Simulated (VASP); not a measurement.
# La2O (I4_1/amd) in VASP: single point with PBE

Aim: the single point of La2O with PBE.

Program: VASP 6.6.1. These are calculated values, not measurements. Logs are shortened: lines on timing, memory, paths and dates and some standing lists are left out, and cuts for length are marked.

**1. The cell of the first run**

It takes space group I4_1/amd (No. 141, tetragonal). The conventional cell has a = 5.089 Å, b = 5.089 Å, c = 11.285 Å, α = 90.00°, β = 90.00°, γ = 90.00°. La (site symmetry 2mm) has 3 O at 2.55 to 2.66 Å within 3.4 Å. Within 3.4 Å of O (site symmetry -4m2) lie 6 La at 2.55 to 2.66 Å.

**2. Single point, PBE**

POSCAR

```
La2O
1.0
   -2.5445713581      2.5445713581      5.6426698965
    2.5445713581     -2.5445713581      5.6426698965
    2.5445713581      2.5445713581     -5.6426698965
La O
4 2
Direct
    0.7641937943      0.7641937943      0.0000000000
    0.2358062057      0.2358062057      0.0000000000
    0.5141937943      0.0141937943      0.5000000000
    0.9858062057      0.4858062057      0.5000000000
    0.7500000000      0.2500000000      0.5000000000
    0.0000000000      0.0000000000      0.0000000000
```

INCAR.step1

```
SYSTEM = La2O
  ALGO = Normal
  EDIFF = 1E-6
  ENCUT = 520
  GGA = PE
  ISIF = 2
  ISMEAR = 0
  LASPH = .TRUE.
  LCHARG = .TRUE.
  LMAXMIX = 6
  LREAL = .FALSE.
  LWAVE = .FALSE.
  NBANDS = 37
  NELM = 100
  PREC = Accurate
  SIGMA = 0.1
```

KPOINTS.step1

```
k-points
0
G
  8 8 8
  0 0 0
```

INCAR.step2

```
SYSTEM = La2O
  ALGO = Normal
  EDIFF = 1E-6
  ENCUT = 520
  GGA = PE
  ICHARG = 11
  ISIF = 2
  ISMEAR = -5
  LASPH = .TRUE.
  LCHARG = .FALSE.
  LMAXMIX = 6
  LORBIT = 10
  LREAL = .FALSE.
  LWAVE = .FALSE.
  NEDOS = 1001
  NELM = 100
  PREC = Accurate
  SIGMA = 0.1
```

KPOINTS.step2

```
k-points
0
G
  12 12 12
  0 0 0
```

Potentials or basis: VASP PAW PBE potentials, release 64 (La, O).

Command:

```bash
cat potpaw_PBE.64/La/POTCAR potpaw_PBE.64/O/POTCAR > POTCAR
cp INCAR.step1 INCAR
cp KPOINTS.step1 KPOINTS
mpirun -np 1 vasp_std > vasp.out
cp INCAR.step2 INCAR
cp KPOINTS.step2 KPOINTS
mpirun -np 1 vasp_std > vasp.out
```

OUTCAR:

```text
SYSTEM = La2O
   EDIFF = 1E-6
   ENCUT = 520
   GGA = PE
   ICHARG = 11
   ISIF = 2
   ISMEAR = -5
   LASPH = .TRUE.
   LORBIT = 10
   LREAL = .FALSE.
   NELM = 100
   PREC = Accurate

 ion  position               nearest neighbor table
   1  0.764  0.764  0.000-   5 2.55   5 2.55   6 2.66   4 3.57   4 3.57   2 3.61   2 3.61   2 3.61
                             2 3.61
   2  0.236  0.236  0.000-   5 2.55   5 2.55   6 2.66   3 3.57   3 3.57   1 3.61   1 3.61   1 3.61
                             1 3.61
   3  0.514  0.014  0.500-   6 2.55   6 2.55   5 2.66   2 3.57   2 3.57   4 3.61   4 3.61   4 3.61
                             4 3.61
   4  0.986  0.486  0.500-   6 2.55   6 2.55   5 2.66   1 3.57   1 3.57   3 3.61   3 3.61   3 3.61
                             3 3.61
   5  0.750  0.250  0.500-   1 2.55   2 2.55   1 2.55   2 2.55   3 2.66   4 2.66
   6  0.000  0.000  0.000-   3 2.55   4 2.55   3 2.55   4 2.55   2 2.66   1 2.66

  LATTYP: Found a body centered tetragonal cell.
 ALAT       =     5.0891427162
 C/A-ratio  =     2.2175325831

  Lattice vectors:

 A1 = (  -2.5445713581,   2.5445713581,   5.6426698965)
 A2 = (   2.5445713581,  -2.5445713581,   5.6426698965)
 A3 = (   2.5445713581,   2.5445713581,  -5.6426698965)

Analysis of symmetry for initial positions (statically):
=====================================================================
 Subroutine PRICEL returns:
 Original cell was already a primitive cell.

 Routine SETGRP: Setting up the symmetry group for a
 body centered tetragonal supercell.

 Subroutine GETGRP returns: Found 16 space group operations
 (whereof  8 operations were pure point group operations)
 out of a pool of 16 trial point group operations.

The static configuration has the point symmetry D_2d.
 The point group associated with its full space group is D_4h.

Analysis of symmetry for dynamics (positions and initial velocities):
=====================================================================
 Subroutine PRICEL returns:
 Original cell was already a primitive cell.

 Routine SETGRP: Setting up the symmetry group for a
 body centered tetragonal supercell.

 Subroutine GETGRP returns: Found 16 space group operations
 (whereof  8 operations were pure point group operations)
 out of a pool of 16 trial point group operations.

The dynamic configuration has the point symmetry D_2d.
 The point group associated with its full space group is D_4h.

 Subroutine INISYM returns: Found 16 space group operations
 (whereof  8 operations are pure point group operations),
 and found     1 'primitive' translations

[... 120 lines left out ...]
   EFERMI_NEDOS =   21; number of points for ismear=-14 and -15
   IALGO  =     38    algorithm
   IMIX   =      4    mixing-type and parameters
     AMIX     =   0.40;   BMIX     =  1.00
     AMIX_MAG =   1.60;   BMIX_MAG =  1.00
  volume/ion in A,a.u.               =      24.36       164.37
  Fermi-wavevector in a.u.,A,eV,Ry     =   1.189085  2.247045 19.237590  1.413923
  Thomas-Fermi vector in A             =   2.325200
   LORBIT       =     10    0 simple, 1 ext, 2 COOP (PROOUT), +10 PAW based schemes
   GGA     = PE    functional components
   LHFCALC =     F    Hartree Fock is set to
   AEXX    =    0.0000 exact exchange contribution
   IVDW    =     0    specifies the selected vdW correction
   LEPSILON=     F    determine dielectric tensor
   LRPA    =     F    only Hartree local field effects (RPA)
 non-spin polarized calculation
 Fermi weights with tetrahedron method with Bloechl corrections
  energy-cutoff  :      520.00
  volume of cell :      146.14
 maximum number of plane-waves:      3973
 NGX is ok and might be reduce to    50

 number of electron      55.9999992 magnetization

 Free energy of the ion-electron system (eV)
  ---------------------------------------------------
  ext. energy  EPLUGINS =         0.00000000
  ---------------------------------------------------
  free energy    TOTEN  =       -40.59782853 eV

  energy without entropy =      -40.59782853  energy(sigma->0) =      -40.59782853

 E-fermi :   8.7958     XC(G=0): -10.1645

 val. band max:        8.8199769917   @ k =  -0.4167   0.1667   0.0000
 cond. band min:       8.7697661743   @ k =  -0.4167   0.0833   0.0000
 fundamental gap:     -0.0502108173
 Fermi energy:         8.7957626345

 k-point     1 :       0.0000    0.0000    0.0000
  band No.  band energies     occupation
      1     -24.0884      2.00000
      2     -23.8056      2.00000
      3     -23.7428      2.00000
      4     -23.7122      2.00000
      5     -10.4830      2.00000
      6     -10.2270      2.00000
[... 853 lines left out ...]
     32       9.9999      0.00000
     33      10.0401      0.00000

 [... further k-points ...]

------------------------ aborting loop because EDIFF is reached ----------------------------------------

  FORCE on cell =-STRESS in cart. coord.  units (eV):
  Direction    XX          YY          ZZ          XY          YZ          ZX
  --------------------------------------------------------------------------------------
  -------------------------------------------------------------------------------------
  Total       -0.1583496     -0.1583496     -0.1144686      0.0000000      0.0000000     -0.0000000
  in kB       -1.7360154     -1.7360154     -1.2549405      0.0000000      0.0000000     -0.0000000
  external PRESSURE =      -1.5756571 kB  Pullay stress =       0.0000000 kB

 VOLUME and BASIS-vectors are now :
 -----------------------------------------------------------------------------
  energy-cutoff  :      520.00
  volume of cell :      146.14
      direct lattice vectors                 reciprocal lattice vectors
    -2.544571358  2.544571358  5.642669897     0.000000000  0.196496749  0.088610535
     2.544571358 -2.544571358  5.642669897     0.196496749  0.000000000  0.088610535
     2.544571358  2.544571358 -5.642669897     0.196496749  0.196496749  0.000000000

 POSITION                                       TOTAL-FORCE (eV/Angst)
 -----------------------------------------------------------------------------------
      0.00000      0.00000      8.62419         0.000000     -0.000000      0.007653
      0.00000      0.00000      2.66115         0.000000     -0.000000     -0.007653
      0.00000      2.54457      0.16018        -0.000000      0.000000      0.007653
      0.00000      2.54457      5.48249        -0.000000      0.000000     -0.007653
      0.00000      2.54457      2.82133        -0.000000     -0.000000      0.000000
      0.00000      0.00000      0.00000        -0.000000     -0.000000      0.000000
 -----------------------------------------------------------------------------------
    total drift:                                0.000000      0.000000      0.000000

  FREE ENERGIE OF THE ION-ELECTRON SYSTEM (eV)
  ---------------------------------------------------
  free  energy   TOTEN  =       -40.5978285271 eV

  energy  without entropy=      -40.5978285271  energy(sigma->0) =      -40.59782853

 total charge

# of ion       s       p       d       f       tot
--------------------------------------------------
    1        2.034   5.610   0.832   0.139   8.616
    2        2.034   5.610   0.832   0.139   8.616
    3        2.034   5.610   0.832   0.139   8.616
    4        2.034   5.610   0.832   0.139   8.616
    5        1.564   3.400   0.000   0.000   4.964
    6        1.564   3.400   0.000   0.000   4.964
--------------------------------------------------
tot         11.265  29.240   3.329   0.556  44.390
```

OUTCAR.step1:

```text
SYSTEM = La2O
   EDIFF = 1E-6
   ENCUT = 520
   GGA = PE
   ISIF = 2
   ISMEAR = 0
[... 1204 lines left out ...]
      0.00000      2.54457      0.16018        -0.000000      0.000000      0.007259
      0.00000      2.54457      5.48249        -0.000000      0.000000     -0.007259
      0.00000      2.54457      2.82133        -0.000000     -0.000000      0.000000
      0.00000      0.00000      0.00000        -0.000000     -0.000000      0.000000
 -----------------------------------------------------------------------------------
    total drift:                                0.000000      0.000000      0.000000

  FREE ENERGIE OF THE ION-ELECTRON SYSTEM (eV)
  ---------------------------------------------------
  free  energy   TOTEN  =       -40.6092928821 eV

  energy  without entropy=      -40.5849272004  energy(sigma->0) =      -40.59711004
```

Run time: 18 min. Hardware: 1 thread of Intel Xeon 6975P-C (Granite Rapids), shared host; peak memory 0.83 GiB.

What came out:

| Item | Value |
| --- | --- |
| Valence electrons inside the program's atomic spheres | La 8.62; O 4.96 |

Caveat: spin-orbit coupling is left out, which moves the levels of the heavy elements.
